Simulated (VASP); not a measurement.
Set up this calculation in VASP 6.6.1, as the native input.

| Quantity | Value |
| --- | --- |
| Task | single point |
| Functional | r2SCAN |
| Potentials or basis | VASP PAW PBE potentials, release 64 (I) |
| Cutoff | 550 eV |
| k mesh | 9 × 9 × 9 |
| Occupations | fermi-dirac, width 0.05 eV |
| Spin | no spin polarisation |
| Dipole correction | no |
| Further INCAR settings | ALGO = Normal; EDIFF = 1e-06; NBANDS = 10 |

Crystal: I.

```xyz
1
Lattice="0.0000 2.1773 3.1347 2.1773 0.0000 3.1347 2.1773 2.1773 0.0000" Properties=species:S:1:pos:R:3 pbc="T T T"
I     0.0000    0.0000    0.0000
```

One way to write it, as run:

POSCAR

```
I
1.0
    0.0000000000      2.1772633007      3.1346533987
    2.1772962702      0.0000000000      3.1346533987
    2.1772962702      2.1772633007      0.0000000000
I
1
Direct
    0.0000000000      0.0000000000      0.0000000000
```

INCAR.step1

```
  PREC = Accurate
  ENCUT = 550
  ISMEAR = -1
  SIGMA = 0.05
  LREAL = False
  LASPH = True
  NELM = 120
  NBANDS = 10
  GGA = PE
  ALGO = Normal
  EDIFF = 1E-5
  LWAVE = True
  LCHARG = False
  GGA_COMPAT = False
```

INCAR.step2

```
  PREC = Accurate
  ENCUT = 550
  EDIFF = 1E-6
  ISMEAR = -1
  SIGMA = 0.05
  LREAL = False
  LASPH = True
  NELM = 120
  ALGO = Normal
  ISIF = 2
  LWAVE = False
  LCHARG = False
  METAGGA = R2SCAN
  LMIXTAU = True
  NBANDS = 10
  ISTART = 1
  GGA_COMPAT = False
```

KPOINTS

```
Automatic mesh
0
Gamma
  9 9 9
```

Potentials or basis: VASP PAW PBE potentials, release 64 (I).

Launch:

```bash
$ cat potpaw_PBE.64/I/POTCAR > POTCAR
$ cp INCAR.step1 INCAR
$ mpirun -np 1 vasp_std > vasp.out
$ cp INCAR.step2 INCAR
$ mpirun -np 1 vasp_std > vasp.out
```

Results of the run:

```yaml
Pressure: 9.9 GPa
Band_gap_on_the_k_mesh: zero (an odd number of electrons rules out a gap without spin polarisation)
```

Caveat: the cell stands under pressure; the PAW data sets were made with another functional, which shifts forces and pressure a little; spin-orbit coupling is left out, which moves the levels of the heavy elements; an odd number of electrons without spin polarisation forces a metal; a magnetic or distorted state may lie lower.

Run time: 2.4 min on 1 thread of Intel(R) Xeon(R) Platinum 8259CL CPU @ 2.50GHz (Skylake/Cascade Lake), with other jobs on the host, peak memory 0.19 GiB.
